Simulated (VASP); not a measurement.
# ZrB2 (P6/mmm) in VASP: a series of runs

ZrB2 is run at these levels: PBE; tasks: single point.

Program: VASP 6.6.1. These are calculated values, not measurements. Logs are shortened: lines on timing, memory, paths and dates and some standing lists are left out, and cuts for length are marked.

## Step 1: The cell of the first run

The structure is hexagonal, space group P6/mmm (No. 191). Conventional cell: a = 3.127 Å, b = 3.127 Å, c = 3.485 Å, α = 90.00°, β = 90.00°, γ = 120.00°. Within 3.3 Å of Zr (site symmetry 6/mmm) lie 12 B at 2.51 Å and 6 Zr at 3.13 Å. Within 2.4 Å of B (site symmetry -6m2) lie 3 B at 1.81 Å.

## Step 2: Single point, PBE

Input file INCAR:

```
SYSTEM = ZrB2
PREC = Accurate ; ENCUT = 500
EDIFF = 1E-6 ; ISMEAR = -1
SIGMA = 0.1 ; LREAL = .FALSE.
LASPH = .TRUE. ; NELM = 120
ALGO = Normal ; ISIF = 2
LWAVE = .FALSE. ; LCHARG = .TRUE.
GGA = PE ; LELF = .TRUE.
LVHAR = .TRUE. ; NBANDS = 16
GGA_COMPAT = .FALSE.
```

Input file KPOINTS:

```
Automatic mesh
0
G
  12 12 10
  0 0 0
```

Input file POSCAR:

```
ZrB2
1.0
    3.1271569103      0.0000000000      0.0000000000
   -1.5635784551      2.7081977895      0.0000000000
    0.0000000000      0.0000000000      3.4852509034
Zr B
1 2
Direct
    0.0000000000      0.0000000000      0.0000000000
    0.3333333333      0.6666666667      0.5000000000
    0.6666666667      0.3333333333      0.5000000000
```

Potentials or basis: VASP PAW PBE potentials, release 64 (Zr_sv, B).

Started as:

```
cat potpaw_PBE.64/Zr_sv/POTCAR potpaw_PBE.64/B/POTCAR > POTCAR
mpirun -np 1 vasp_std > vasp.out
```

OUTCAR:

```text
SYSTEM = ZrB2
   PREC = Accurate
   ENCUT = 500
   EDIFF = 1E-6
   ISMEAR = -1
   LREAL = .FALSE.
   LASPH = .TRUE.
   NELM = 120
   ISIF = 2
   GGA = PE

 ion  position               nearest neighbor table
   1  0.000  0.000  0.000-   2 2.51   3 2.51   2 2.51   3 2.51   3 2.51   3 2.51   2 2.51   2 2.51
                             3 2.51   3 2.51   2 2.51   2 2.51
   2  0.333  0.667  0.500-   3 1.81   3 1.81   3 1.81   1 2.51   1 2.51   1 2.51   1 2.51   1 2.51
                             1 2.51
   3  0.667  0.333  0.500-   2 1.81   2 1.81   2 1.81   1 2.51   1 2.51   1 2.51   1 2.51   1 2.51
                             1 2.51

  LATTYP: Found a hexagonal cell.
 ALAT       =     3.1271569103
 C/A-ratio  =     1.1145110410

  Lattice vectors:

 A1 = (   3.1271569103,   0.0000000000,   0.0000000000)
 A2 = (  -1.5635784551,   2.7081977895,   0.0000000000)
 A3 = (   0.0000000000,   0.0000000000,   3.4852509034)

Analysis of symmetry for initial positions (statically):
=====================================================================
 Subroutine PRICEL returns:
 Original cell was already a primitive cell.

 Routine SETGRP: Setting up the symmetry group for a
 hexagonal supercell.

 Subroutine GETGRP returns: Found 24 space group operations
 (whereof 24 operations were pure point group operations)
 out of a pool of 24 trial point group operations.

The static configuration has the point symmetry D_6h.

Analysis of symmetry for dynamics (positions and initial velocities):
=====================================================================
 Subroutine PRICEL returns:
 Original cell was already a primitive cell.

 Routine SETGRP: Setting up the symmetry group for a
 hexagonal supercell.

 Subroutine GETGRP returns: Found 24 space group operations
 (whereof 24 operations were pure point group operations)
 out of a pool of 24 trial point group operations.

The dynamic configuration has the point symmetry D_6h.

 Subroutine INISYM returns: Found 24 space group operations
 (whereof 24 operations are pure point group operations),
 and found     1 'primitive' translations

----------------------------------------------------------------------------------------

                                     Primitive cell

  volume of cell :      29.5164

  direct lattice vectors                    reciprocal lattice vectors
     3.127156910  0.000000000  0.000000000     0.319779285  0.184624625  0.000000000
    -1.563578455  2.708197789  0.000000000     0.000000000  0.369249249  0.000000000
     0.000000000  0.000000000  3.485250903     0.000000000  0.000000000  0.286923389

  length of vectors
     3.127156910  3.127157312  3.485250903     0.369249296  0.369249249  0.286923389

  position of ions in fractional coordinates (direct lattice)
     0.000000000  0.000000000  0.000000000
     0.333333333  0.666666667  0.500000000
     0.666666667  0.333333333  0.500000000

  ion indices of the primitive-cell ions
   primitive index   ion index
                 1           1
                 2           2
                 3           3

----------------------------------------------------------------------------------------

 KPOINTS: Automatic mesh

Automatic generation of k-mesh.
 Grid dimensions read from file:
 generate k-points for:   12   12   10

 Generating k-lattice:

  Cartesian coordinates                     Fractional coordinates (reciprocal lattice)
     0.026648274  0.015385385  0.000000000     0.083333333  0.000000000  0.000000000
     0.000000000  0.030770771  0.000000000     0.000000000  0.083333333  0.000000000
     0.000000000  0.000000000  0.028692339     0.000000000  0.000000000  0.100000000

  Length of vectors
     0.030770775  0.030770771  0.028692339

  Shift w.r.t. Gamma in fractional coordinates (k-lattice)
     0.000000000  0.000000000  0.000000000

 Subroutine IBZKPT returns following result:
 ===========================================

 Found    114 irreducible k-points:

 Following reciprocal coordinates:
            Coordinates               Weight
  0.000000  0.000000  0.000000      1.000000
  0.083333 -0.000000  0.000000      6.000000
  0.166667 -0.000000  0.000000      6.000000
  0.250000  0.000000  0.000000      6.000000
  0.333333 -0.000000  0.000000      6.000000
  0.416667  0.000000  0.000000      6.000000
[... 16 lines left out ...]
  0.250000  0.000000  0.100000     12.000000
  0.333333 -0.000000  0.100000     12.000000
 [... further k-points ...]
   k-points           NKPTS =    114   k-points in BZ     NKDIM =    114   number of bands    NBANDS=     16
   number of dos      NEDOS =    301   number of ions     NIONS =      3
   total plane-waves  NPLWV =  16128
   dimension x,y,z NGX =    24 NGY =   24 NGZ =   28
   dimension x,y,z NGXF=    48 NGYF=   48 NGZF=   56
   ions per type =               1   2
   NGX,Y,Z   is equivalent  to a cutoff of  12.76, 12.76, 13.36 a.u.
   NGXF,Y,Z  is equivalent  to a cutoff of  25.52, 25.52, 26.71 a.u.
 SYSTEM =  ZrB2
   PREC   = accura    normal or accurate (medium, high low for compatibility)
   ISTART =      0    job   : 0-new  1-cont  2-samecut
   ICHARG =      2    charge: 1-file 2-atom 10-const
   ISPIN  =      1    spin polarized calculation?
   LNONCOLLINEAR =      F non collinear calculations
   LSORBIT =      F    spin-orbit coupling
   LASPH  =      T    aspherical Exc in radial PAW
   ENCUT  =  500.0 eV  36.75 Ry    6.06 a.u.   5.70  5.70  6.35*2*pi/ulx,y,z
   NELM   =    120;   NELMIN=  2; NELMDL= -5     # of ELM steps
   EDIFF  = 0.1E-05   stopping-criterion for ELM
   LREAL  =      F    real-space projection
   EDIFFG = 0.1E-04   stopping-criterion for IOM
   NSW    =      0    number of steps for IOM
   IBRION =     -1    ionic relax: 0-MD 1-quasi-New 2-CG
   NFREE  =      0    steps in history (QN), initial steepest desc. (CG)
   ISIF   =      2    stress and relaxation
   ISYM   =      2    0-nonsym 1-usesym 2-fastsym
   POTIM  = 0.5000    time-step for ionic-motion
   TEBEG  =    0.0;   TEEND  =   0.0 temperature during run
   PSTRESS=    0.0 pullay stress
   NELECT =      18.0000    total number of electrons
   NUPDOWN=      -1.0000    fix difference up-down
   EMIN   =  10.00;   EMAX   =-10.00  energy-range for DOS
   EFERMI =   0.00;   METHOD = LEGACY
   ISMEAR =    -1;   SIGMA  =   0.10  broadening in eV -4-tet -1-fermi 0-gaus
   EFERMI_NEDOS =   21; number of points for ismear=-14 and -15
   IALGO  =     38    algorithm
   IMIX   =      4    mixing-type and parameters
     AMIX     =   0.40;   BMIX     =  1.00
     AMIX_MAG =   1.60;   BMIX_MAG =  1.00
  volume/ion in A,a.u.               =       9.84        66.40
  Fermi-wavevector in a.u.,A,eV,Ry     =   1.388282  2.623472 26.222867  1.927326
  Thomas-Fermi vector in A             =   2.512423
   LORBIT       =      0    0 simple, 1 ext, 2 COOP (PROOUT), +10 PAW based schemes
   GGA     = PE    functional components
   LHFCALC =     F    Hartree Fock is set to
   AEXX    =    0.0000 exact exchange contribution
   IVDW    =     0    specifies the selected vdW correction
   LEPSILON=     F    determine dielectric tensor
   LRPA    =     F    only Hartree local field effects (RPA)
 non-spin polarized calculation
  energy-cutoff  :      500.00
  volume of cell :       29.52
 maximum number of plane-waves:       763
 NGX is ok and might be reduce to    24

 number of electron      18.0000000 magnetization

 Free energy of the ion-electron system (eV)
  ---------------------------------------------------
  ext. energy  EPLUGINS =         0.00000000
  ---------------------------------------------------
  free energy    TOTEN  =       -24.93575688 eV

  energy without entropy =      -24.92720882  energy(sigma->0) =      -24.93148285

 E-fermi :  11.0321     XC(G=0): -12.6361

 val. band max:       10.9297867585   @ k =   0.1667   0.1667   0.2000
 cond. band min:      11.0757557723   @ k =   0.0833  -0.0000   0.3000
 fundamental gap:      0.1459690138
 Fermi energy:        11.0320587426

 k-point     1 :       0.0000    0.0000    0.0000
  band No.  band energies     occupation
      1     -37.5162      2.00000
      2     -15.7274      2.00000
      3     -15.1101      2.00000
      4     -15.1101      2.00000
      5      -1.9345      2.00000
      6       8.2720      2.00000
[... 8 lines left out ...]
     15      16.2935      0.00000
     16      16.2935      0.00000

 k-point     2 :       0.0833   -0.0000    0.0000
  band No.  band energies     occupation
      1     -37.5071      2.00000
      2     -15.7141      2.00000
      3     -15.1881      2.00000
      4     -15.1268      2.00000
      5      -1.7895      2.00000
      6       7.8642      2.00000
[... 8 lines left out ...]
     15      16.9162      0.00000
     16      17.2525      0.00000

 k-point     3 :       0.1667   -0.0000    0.0000
  band No.  band energies     occupation
      1     -37.4820      2.00000
      2     -15.6773      2.00000
      3     -15.3961      2.00000
      4     -15.1723      2.00000
      5      -1.3731      2.00000
      6       6.8979      2.00000
[... 8 lines left out ...]
     15      17.9986      0.00000
     16      18.2182      0.00000

 k-point     4 :       0.2500    0.0000    0.0000
  band No.  band energies     occupation
      1     -37.4476      2.00000
      2     -15.6691      2.00000
      3     -15.6267      2.00000
      4     -15.2336      2.00000
      5      -0.7300      2.00000
      6       5.7273      2.00000
[... 8 lines left out ...]
     15      18.4346      0.00000
     16      20.1544      0.00000

 k-point     5 :       0.3333   -0.0000    0.0000
  band No.  band energies     occupation
      1     -37.4128      2.00000
      2     -15.9308      2.00000
      3     -15.5755      2.00000
      4     -15.2940      2.00000
      5       0.0899      2.00000
      6       4.5192      2.00000
[... 8 lines left out ...]
     15      19.6429      0.00000
     16      21.4290      0.00000

 k-point     6 :       0.4167    0.0000    0.0000
  band No.  band energies     occupation
      1     -37.3872      2.00000
      2     -16.1161      2.00000
      3     -15.5377      2.00000
      4     -15.3378      2.00000
      5       1.0362      2.00000
      6       3.3419      2.00000
[... 8 lines left out ...]
     15      20.1500      0.00000
     16      20.8876      0.00000

 k-point     7 :       0.5000    0.0000    0.0000
  band No.  band energies     occupation
      1     -37.3777      2.00000
      2     -16.1826      2.00000
      3     -15.5237      2.00000
      4     -15.3536      2.00000
      5       1.8444      2.00000
      6       2.4570      2.00000
[... 8 lines left out ...]
     15      19.1676      0.00000
     16      21.4679      0.00000

 k-point     8 :       0.0833    0.0833    0.0000
  band No.  band energies     occupation
      1     -37.4900      2.00000
      2     -15.6890      2.00000
      3     -15.3269      2.00000
      4     -15.1621      2.00000
      5      -1.5088      2.00000
      6       7.2276      2.00000
[... 8 lines left out ...]
     15      17.7205      0.00000
     16      18.0442      0.00000

 k-point     9 :       0.1667    0.0833    0.0000
  band No.  band energies     occupation
      1     -37.4602      2.00000
      2     -15.6453      2.00000
      3     -15.5567      2.00000
      4     -15.2260      2.00000
      5      -0.9785      2.00000
      6       6.2525      2.00000
[... 8 lines left out ...]
     15      17.9376      0.00000
     16      19.1241      0.00000
[... 172 lines left out ...]
 k-point    19 :       0.3333    0.3333    0.0000
  band No.  band energies     occupation
      1     -37.3602      2.00000
      2     -15.8635      2.00000
      3     -15.8635      2.00000
      4     -15.4982      2.00000
      5       3.1660      2.00000
      6       3.1660      2.00000
[... 8 lines left out ...]
     15      23.0872      0.00000
     16      23.0872      0.00000

 k-point    20 :       0.0000    0.0000    0.1000
  band No.  band energies     occupation
      1     -37.5140      2.00000
      2     -15.7703      2.00000
      3     -15.1072      2.00000
      4     -15.1072      2.00000
      5      -1.7751      2.00000
      6       7.3971      2.00000
[... 8 lines left out ...]
     15      17.2965      0.00000
     16      17.2965      0.00000

 k-point    21 :       0.0833   -0.0000    0.1000
  band No.  band energies     occupation
      1     -37.5048      2.00000
      2     -15.7564      2.00000
      3     -15.1847      2.00000
      4     -15.1238      2.00000
      5      -1.6356      2.00000
      6       7.4450      2.00000
[... 8 lines left out ...]
     15      17.2736      0.00000
     16      17.7144      0.00000

 k-point    22 :       0.1667   -0.0000    0.1000
  band No.  band energies     occupation
      1     -37.4798      2.00000
      2     -15.7184      2.00000
      3     -15.3914      2.00000
      4     -15.1690      2.00000
      5      -1.2354      2.00000
      6       6.8843      2.00000
[... 8 lines left out ...]
     15      18.1084      0.00000
     16      18.7411      0.00000

 k-point    23 :       0.2500    0.0000    0.1000
  band No.  band energies     occupation
      1     -37.4454      2.00000
      2     -15.6772      2.00000
      3     -15.6518      2.00000
      4     -15.2299      2.00000
      5      -0.6187      2.00000
      6       5.6692      2.00000
[... 8 lines left out ...]
     15      18.5866      0.00000
     16      20.2506      0.00000

 k-point    24 :       0.3333   -0.0000    0.1000
  band No.  band energies     occupation
      1     -37.4107      2.00000
      2     -15.9249      2.00000
      3     -15.6114      2.00000
      4     -15.2901      2.00000
      5       0.1675      2.00000
      6       4.4336      2.00000
[... 8 lines left out ...]
     15      19.1164      0.00000
     16      21.9624      0.00000

 [... further k-points ...]
[... 5 lines left out ...]
  --------------------------------------------------------------------------------------
  -------------------------------------------------------------------------------------
  Total        2.1517384      2.1517391      2.1500757      0.0000000     -0.0000000      0.0000000
  in kB      116.7981457    116.7981856    116.7078943      0.0000000     -0.0000000      0.0000000
  external PRESSURE =     116.7680752 kB  Pullay stress =       0.0000000 kB

 VOLUME and BASIS-vectors are now :
 -----------------------------------------------------------------------------
  energy-cutoff  :      500.00
  volume of cell :       29.52
      direct lattice vectors                 reciprocal lattice vectors
     3.127156910  0.000000000  0.000000000     0.319779285  0.184624625  0.000000000
    -1.563578455  2.708197789  0.000000000     0.000000000  0.369249249  0.000000000
     0.000000000  0.000000000  3.485250903     0.000000000  0.000000000  0.286923389

 POSITION                                       TOTAL-FORCE (eV/Angst)
 -----------------------------------------------------------------------------------
      0.00000      0.00000      0.00000         0.000000      0.000000      0.000000
     -0.00000      1.80547      1.74263        -0.000000      0.000000      0.000000
      1.56358      0.90273      1.74263         0.000000      0.000000      0.000000
 -----------------------------------------------------------------------------------
    total drift:                               -0.000000      0.000000      0.000000

  FREE ENERGIE OF THE ION-ELECTRON SYSTEM (eV)
  ---------------------------------------------------
  free  energy   TOTEN  =       -24.9357568764 eV

  energy  without entropy=      -24.9272088164  energy(sigma->0) =      -24.93148285
```

It took 41 s on 1 thread of Intel Xeon (Emerald Rapids), shared host; peak memory 0.18 GiB.

What came out:

```yaml
Free_energy: -24.9358 eV
Pressure: 11.7 GPa
Band_gap_on_the_k_mesh: zero (bands 9 and 10 overlap by 1.17 eV)
```

Levels at points of the mesh, in eV from the Fermi level:
| k point | band 5 | band 6 | band 7 | band 8 | band 9 | band 10 | band 11 | band 12 | band 13 | band 14 |
| --- | --- | --- | --- | --- | --- | --- | --- | --- | --- | --- |
| (0.00, 0.00, 0.00) | -12.97 | -2.76 | -2.76 | -2.72 | -2.37 | 3.54 | 3.54 | 4.34 | 4.34 | 5.08 |
| (0.50, 0.00, 0.00) | -9.19 | -8.58 | -4.09 | -3.15 | -2.85 | 2.26 | 2.37 | 5.15 | 5.24 | 6.74 |
| (0.00, 0.00, 0.50) | -10.77 | -7.12 | -1.03 | -1.03 | 0.30 | 0.30 | 0.77 | 0.77 | 1.88 | 5.10 |
| (0.50, 0.00, 0.50) | -10.17 | -7.09 | -4.80 | -4.31 | -1.95 | 3.91 | 4.25 | 5.55 | 6.57 | 6.77 |

Caveat: the cell stands under pressure.

## Step 3: Single point, PBE

This run uses another cell than the first one, of 9.02 Å³/atom.

Input file INCAR:

```
  ALGO = Normal
  EDIFF = 1E-6
  ENCUT = 500
  GGA = PE
  GGA_COMPAT = False
  ISIF = 2
  ISMEAR = -1
  LASPH = True
  LCHARG = False
  LREAL = False
  LWAVE = False
  NBANDS = 16
  NELM = 120
  PREC = Accurate
  SIGMA = 0.1
```

Input file KPOINTS:

```
k-points
0
Gamma
  12 12 10
```

Input file POSCAR:

```
ZrB2
1.0
    3.0377601894      0.0000000000      0.0000000000
   -1.5188800947      2.6307779450      0.0000000000
    0.0000000000      0.0000000000      3.3856172710
Zr B
1 2
Direct
    0.0000000000      0.0000000000      0.0000000000
    0.3333333333      0.6666666667      0.5000000000
    0.6666666667      0.3333333333      0.5000000000
```

Potentials or basis: VASP PAW PBE potentials, release 64 (Zr_sv, B).

Started as:

```
cat potpaw_PBE.64/Zr_sv/POTCAR potpaw_PBE.64/B/POTCAR > POTCAR
mpirun -np 1 vasp_std > vasp.out
```

It took 27 s on 1 thread of Intel Xeon (Emerald Rapids), shared host; peak memory 0.18 GiB.

Results (log left out):

- Free energy: -24.5468 eV
- Pressure: 40.7 GPa
- Band gap on the k mesh: zero (bands 9 and 10 overlap by 1.29 eV)

Stress tensor (GPa, compression positive):
```
41.20  0.00  0.00
 0.00 41.20  0.00
 0.00  0.00 39.70
```

Levels at points of the mesh, in eV from the Fermi level:
| k point | band 6 | band 7 | band 8 | band 9 | band 10 | band 11 | band 12 | band 13 |
| --- | --- | --- | --- | --- | --- | --- | --- | --- |
| (0.00, 0.00, 0.00) | -2.94 | -2.94 | -2.93 | -2.28 | 3.97 | 3.97 | 4.81 | 4.81 |
| (0.50, 0.00, 0.00) | -8.55 | -4.41 | -3.23 | -3.11 | 2.44 | 2.64 | 5.76 | 5.89 |
| (0.00, 0.00, 0.50) | -7.32 | -1.06 | -1.06 | 0.33 | 0.33 | 0.84 | 0.84 | 2.11 |
| (0.50, 0.00, 0.50) | -7.13 | -5.12 | -4.61 | -1.67 | 4.40 | 4.72 | 6.22 | 7.43 |

Caveat: the cell stands under pressure.

(Continued in part 2 of 2.)

The gap in the log of VASP goes by the Fermi energy; the results here count the filled bands.